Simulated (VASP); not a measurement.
# In16HO24 (a cell with a defect) in VASP: single point with r2SCANh

Aim: the single point of In16HO24 (a cell with a defect) with r2SCANh.

Everything below comes from runs of VASP 6.6.1. Logs are shortened: lines on timing, memory, paths and dates and some standing lists are left out, and cuts for length are marked.

### 1 The cell of the first run

The cell holds a defect, 41 atoms: a = 8.911 Å, b = 8.911 Å, c = 8.911 Å, α = 109.47°, β = 109.47°, γ = 109.47°.

### 2 Single point, r2SCANh

Input file POSCAR:

```
In16HO24
1.0
   -5.1445951600      5.1445951600      5.1445951600
    5.1445951600     -5.1445951600      5.1445951600
    5.1445951600      5.1445951600     -5.1445951600
In O H
16 24 1
Direct
    0.2866473900      0.5290345400      0.7460571300
    0.7112019300      0.4544067600      0.2373640000
   -0.0012011300      0.4910195900     -0.0099665900
   -0.0084431100     -0.0039842800      0.4935418900
    0.7549633400      0.2702268000      0.5273729700
    0.2182915800      0.7211568900      0.4519429900
    0.7775002500      0.0211660400      0.7444521900
    0.2117182300      0.9610656600      0.2392887200
    0.5230770400      0.7327601400      0.2734741100
    0.7480451600      0.7761343800      0.0282684400
    0.4984699700     -0.0085121900     -0.0064640600
    0.5185323500      0.4761466300      0.4935417800
    0.2455813700      0.2064237800      0.9565608800
    0.4669107400      0.2442670400      0.7126168400
    0.9655128000      0.2433863300      0.2063780000
    0.0341083700      0.7434110600      0.7790503200
    0.5162727900      0.7453600800      0.5383571800
    0.7812368900      0.5330604000      0.5274652900
    0.5033769500      0.2246247000      0.9544943400
    0.7691305600      0.7199512500      0.2574595400
    0.2491587400      0.4685931900      0.4633264500
    0.2708713900     -0.0000595200      0.0362478600
    0.4554811200      0.4515438800      0.2231919900
    0.9542040800      0.7211368400      0.9868825900
    0.7367262800      0.2176607500      0.2651652200
    0.9568775700      0.4956007600      0.2247694200
    0.2265408900      0.9671873600      0.4987710900
    0.0430246800      0.2647872200      0.0018270200
    0.0381287300      0.4846079600      0.7583177500
    0.7240525500      0.9821022700      0.9476923400
    0.2672785200      0.7293316300      0.2255647300
    0.9865103700      0.9462315100      0.7203309500
    0.7277175600      0.2556408300      0.7663320700
    0.2598929300      0.7643070600      0.7168292900
    0.2249171700      0.2666535700      0.7286892500
    0.4888222700      0.7552156400      0.0296438800
    0.0069465500      0.0448102500      0.2682573900
    0.7500226300      0.0157137500      0.4854073800
    0.5454032700      0.5268060400      0.7635081000
    0.4674888800      0.2108084900      0.4487780300
    0.3800002800      0.6122643900      0.5118751600
```

Input file INCAR.step1:

```
ALGO = Normal
EDIFF = 1E-5
ENCUT = 580
GGA = PE
GGA_COMPAT = False
ISIF = 2
ISMEAR = -1
LASPH = True
LREAL = Auto
LWAVE = True
NBANDS = 202
NELECT = 352.0
NELM = 120
PREC = Accurate
SIGMA = 0.01
```

Input file INCAR.step2:

```
AEXX = 0.1
ALGO = Normal
EDIFF = 1E-6
ENCUT = 580
GGA_COMPAT = False
ISIF = 2
ISMEAR = -1
ISTART = 1
LASPH = True
LCHARG = True
LELF = True
LHFCALC = True
LMIXTAU = True
LREAL = Auto
LVHAR = True
LWAVE = False
METAGGA = R2SCAN
NBANDS = 202
NELECT = 352.0
NELM = 120
PREC = Accurate
PRECFOCK = Fast
SIGMA = 0.01
```

Input file KPOINTS:

```
k-points
0
Gamma
  1 1 1
```

Potentials or basis: VASP PAW PBE potentials, release 64 (In_d, O, H).

On the command line:

```sh
$ cat potpaw_PBE.64/In_d/POTCAR potpaw_PBE.64/O/POTCAR potpaw_PBE.64/H/POTCAR > POTCAR
$ cp INCAR.step1 INCAR
$ mpirun -np 1 vasp_gam > vasp.out
$ cp INCAR.step2 INCAR
$ mpirun -np 1 vasp_gam > vasp.out
```

OUTCAR:

```text
AEXX = 0.1
   EDIFF = 1E-6
   ENCUT = 580
   ISIF = 2
   ISMEAR = -1
   ISTART = 1
   LASPH = True
   LHFCALC = True
   LREAL = Auto
   METAGGA = R2SCAN
   NELECT = 352.0
   NELM = 120
   PREC = Accurate
   PRECFOCK = Fast

 ion  position               nearest neighbor table
   1  0.287  0.529  0.746-  35 2.15  29 2.16  36 2.20  39 2.27  21 2.27  34 2.27  11 3.37  10 3.38
                            14 3.41  16 3.43  12 3.55   6 3.58   9 3.87   3 3.88   5 3.89   4 3.89
   2  0.711  0.454  0.237-  26 2.14  20 2.18  19 2.21  23 2.23  18 2.23  25 2.28  12 3.28  11 3.38
                            13 3.41  15 3.41   9 3.42   5 3.48   6 3.71  14 3.84  10 3.89   3 3.90
   3  0.999  0.491  0.990-  29 2.19  33 2.20  28 2.21  31 2.22  24 2.22  26 2.23   6 3.36   5 3.37
                            16 3.38  15 3.38   7 3.42   8 3.43   9 3.83  13 3.87  14 3.88   1 3.88
   4  0.992  0.996  0.494-  27 2.18  38 2.20  35 2.22  20 2.22  32 2.22  37 2.23  13 3.38   7 3.39
                            10 3.39   9 3.42   8 3.46  14 3.47   6 3.66   5 3.72   1 3.89  15 3.89
   5  0.755  0.270  0.527-  38 2.15  25 2.16  29 2.23  40 2.23  33 2.26  18 2.27  12 3.23   3 3.37
                             7 3.41  16 3.46  14 3.47   2 3.48   4 3.72  11 3.89   1 3.89  15 3.90
   6  0.218  0.721  0.452-  41 2.02  27 2.06  34 2.14  26 2.14  31 2.22  21 2.39  17 2.42   8 3.30
                             3 3.36  15 3.48   9 3.57   1 3.58   4 3.66   2 3.71  16 3.77  14 3.81
   7  0.778  0.021  0.744-  30 2.12  38 2.22  32 2.23  33 2.24  17 2.27  28 2.28  15 3.38   4 3.39
                             5 3.41   3 3.42  13 3.43   9 3.46  11 3.85  10 3.87  14 3.90  16 3.91
   8  0.212  0.961  0.239-  22 2.15  40 2.16  24 2.23  37 2.25  27 2.25  31 2.25   6 3.30  16 3.38
                            10 3.40   3 3.43   4 3.46  14 3.47  12 3.77  13 3.87  15 3.87  11 3.88
   9  0.523  0.733  0.273-  31 2.16  36 2.18  38 2.21  23 2.22  20 2.28  17 2.35   2 3.42   4 3.42
                            10 3.45   7 3.46  12 3.47   6 3.57   3 3.83  13 3.86   1 3.87   5 3.92
  10  0.748  0.776  0.028-  24 2.16  39 2.18  20 2.22  30 2.23  36 2.26  37 2.29   1 3.38   4 3.39
                            11 3.39   8 3.40  15 3.43   9 3.45   7 3.87   2 3.89  14 3.89   3 3.91
  11  0.498  0.991  0.994-  30 2.20  22 2.20  19 2.21  36 2.21  25 2.21  34 2.24   1 3.37   2 3.38
                            16 3.39  10 3.39  15 3.41  13 3.41   7 3.85   8 3.88   5 3.89  14 3.89
  12  0.519  0.476  0.494-  41 2.01  18 2.11  40 2.12  23 2.20  39 2.21  21 2.30  17 2.31   5 3.23
                             2 3.28  14 3.31   9 3.47   1 3.55  16 3.76   8 3.77  13 3.91  10 3.92
  13  0.246  0.206  0.957-  28 2.16  23 2.18  22 2.23  35 2.23  32 2.25  19 2.26   4 3.38  16 3.40
                            14 3.41   2 3.41  11 3.41   7 3.43   9 3.86   8 3.87   3 3.87  15 3.88
  14  0.467  0.244  0.713-  19 2.15  33 2.17  39 2.21  27 2.22  40 2.27  35 2.28  12 3.31  13 3.41
                             1 3.41   4 3.47   8 3.47   5 3.47   6 3.81   2 3.84   3 3.88  11 3.89
  15  0.966  0.243  0.206-  37 2.13  28 2.20  26 2.23  25 2.23  30 2.27  21 2.31   7 3.38   3 3.38
                            11 3.41   2 3.41  10 3.43   6 3.48   8 3.87  13 3.88   4 3.89   5 3.90
  16  0.034  0.743  0.779-  18 2.15  32 2.17  34 2.23  22 2.24  24 2.24  29 2.26   8 3.38   3 3.38
                            11 3.39  13 3.40   1 3.43   5 3.46  12 3.76   6 3.77   7 3.91  10 3.92
  17  0.516  0.745  0.538-  41 1.26   7 2.27  12 2.31   9 2.35   6 2.42
  18  0.781  0.533  0.527-  12 2.11  16 2.15   2 2.23   5 2.27
  19  0.503  0.225  0.954-  14 2.15  11 2.21   2 2.21  13 2.26
[... 244 lines left out ...]
   AEXX    =    0.1000 exact exchange contribution
   HFSCREEN=    0.0000 screening length (either q_TF or 0.3 A-1)
   HFSCREENC=   0.0000 screening length for correlation (either q_TF or 0.3 A-1)
   ENCUTFOCK=  -1.0 apply spherical cutoff to Coloumb kernel
   IVDW    =     0    specifies the selected vdW correction
   LEPSILON=     F    determine dielectric tensor
   LRPA    =     F    only Hartree local field effects (RPA)
 non-spin polarized calculation
  energy-cutoff  :      580.00
  volume of cell :      544.65
 maximum number of plane-waves:      8679
 NGX is ok and might be reduce to    70
  NGX = 36; NGY = 36; NGZ = 36

 number of electron     352.0000000 magnetization

 Free energy of the ion-electron system (eV)
  ---------------------------------------------------
  ext. energy  EPLUGINS =         0.00000000
  ---------------------------------------------------
  free energy    TOTEN  =      -583.14299273 eV

  energy without entropy =     -583.14299273  energy(sigma->0) =     -583.14299273

 E-fermi :   4.3008     XC(G=0): -10.4181

 val. band max:        4.0479993421   @ k =   0.0000   0.0000   0.0000
 cond. band min:       6.2937501701   @ k =   0.0000   0.0000   0.0000
 fundamental gap:      2.2457508281
 Fermi energy:         4.3008458612

 k-point     1 :       0.0000    0.0000    0.0000
  band No.  band energies     occupation
      1     -15.6824      2.00000
      2     -14.8107      2.00000
      3     -14.5369      2.00000
      4     -14.4571      2.00000
      5     -14.3660      2.00000
      6     -14.3194      2.00000
[... 180 lines left out ...]
    187      10.9697      0.00000
    188      11.0988      0.00000
 [bands above 188 left out]

------------------------ aborting loop because EDIFF is reached ----------------------------------------

  FORCE on cell =-STRESS in cart. coord.  units (eV):
  Direction    XX          YY          ZZ          XY          YZ          ZX
  --------------------------------------------------------------------------------------
  -------------------------------------------------------------------------------------
  Total      -31.4934679    -29.9904713    -39.2930347     -4.2824018     -0.4373632     -0.0032272
  in kB      -92.6440350    -88.2226844   -115.5879466    -12.5975006     -1.2865872     -0.0094933
  external PRESSURE =     -98.8182220 kB  Pullay stress =       0.0000000 kB

 VOLUME and BASIS-vectors are now :
 -----------------------------------------------------------------------------
  energy-cutoff  :      580.00
  volume of cell :      544.65
      direct lattice vectors                 reciprocal lattice vectors
    -5.144595160  5.144595160  5.144595160     0.000000000  0.097189377  0.097189377
     5.144595160 -5.144595160  5.144595160     0.097189377  0.000000000  0.097189377
     5.144595160  5.144595160 -5.144595160     0.097189377  0.097189377  0.000000000

 POSITION                                       TOTAL-FORCE (eV/Angst)
 -----------------------------------------------------------------------------------
      5.08515      2.59118      0.35819         0.049299      0.041200     -0.021976
     -0.09997      2.54225      4.77544        -0.007414      0.010713     -0.007714
      2.48100      7.70564      2.57119        -0.000487     -0.010583     -0.016737
      2.56201      2.51613      7.68618        -0.027348      0.027964      0.007356
      0.21935      5.20689      2.56107         0.008059     -0.023629     -0.030965
      4.91210     -0.26197      2.50802        -0.009091     -0.023960      0.019832
[... 33 lines left out ...]
      0.98826      3.62930      1.18078         0.087719     -0.009189      0.040349
      3.82830      1.43849      2.47141        -0.039922      0.015735      0.009171
 -----------------------------------------------------------------------------------
    total drift:                               -0.011192      0.007465     -0.004522

  FREE ENERGIE OF THE ION-ELECTRON SYSTEM (eV)
  ---------------------------------------------------
  free  energy   TOTEN  =      -583.1429927317 eV

  energy  without entropy=     -583.1429927317  energy(sigma->0) =     -583.14299273
```

It took 63 min on 1 thread of Intel Xeon 8259CL, shared host; peak memory 0.93 GiB.

What came out:

* Free energy: -583.1430 eV
* Largest force: 0.238 eV/Å

Forces in eV/Å, atoms in the order of the input:
```
In   0.049  0.041 -0.022
In  -0.007  0.011 -0.008
In   0.000 -0.011 -0.017
In  -0.027  0.028  0.007
In   0.008 -0.024 -0.031
In  -0.009 -0.024  0.020
In   0.031  0.014  0.047
In  -0.002  0.033  0.003
In   0.001 -0.018  0.037
In   0.005  0.000  0.010
In   0.013  0.008  0.001
In  -0.025  0.005 -0.003
In  -0.012 -0.002 -0.003
In  -0.019 -0.007 -0.016
In  -0.036 -0.064 -0.029
In  -0.007  0.008  0.002
O   -0.077 -0.045 -0.174
O    0.006 -0.019 -0.093
O    0.046 -0.017 -0.036
O    0.030 -0.037 -0.014
O    0.095  0.009  0.217
O   -0.047 -0.046 -0.034
O   -0.003  0.071  0.059
O    0.028  0.048  0.050
O    0.016 -0.034  0.038
O   -0.010  0.078  0.001
O   -0.058 -0.010 -0.025
O   -0.007 -0.027 -0.040
O    0.044 -0.038  0.009
O    0.022  0.021  0.020
O    0.034  0.023 -0.069
O    0.046  0.017  0.044
O   -0.037 -0.011  0.053
O   -0.033  0.014 -0.031
O   -0.028  0.031  0.021
O   -0.062  0.006  0.041
O   -0.026 -0.045 -0.025
O    0.018  0.065 -0.018
O   -0.009 -0.059 -0.041
O    0.088 -0.009  0.040
H   -0.040  0.016  0.009
```

Caveat: the k points lie up to 0.86 Å⁻¹ apart; the cell carries a net charge on a neutralising background, which shifts energy and pressure; the cell is charged against a uniform background, so pressure and absolute levels hang on convention; the PAW data sets were made with another functional, which shifts forces and pressure a little; spin-orbit coupling is left out, which moves the levels of the heavy elements.
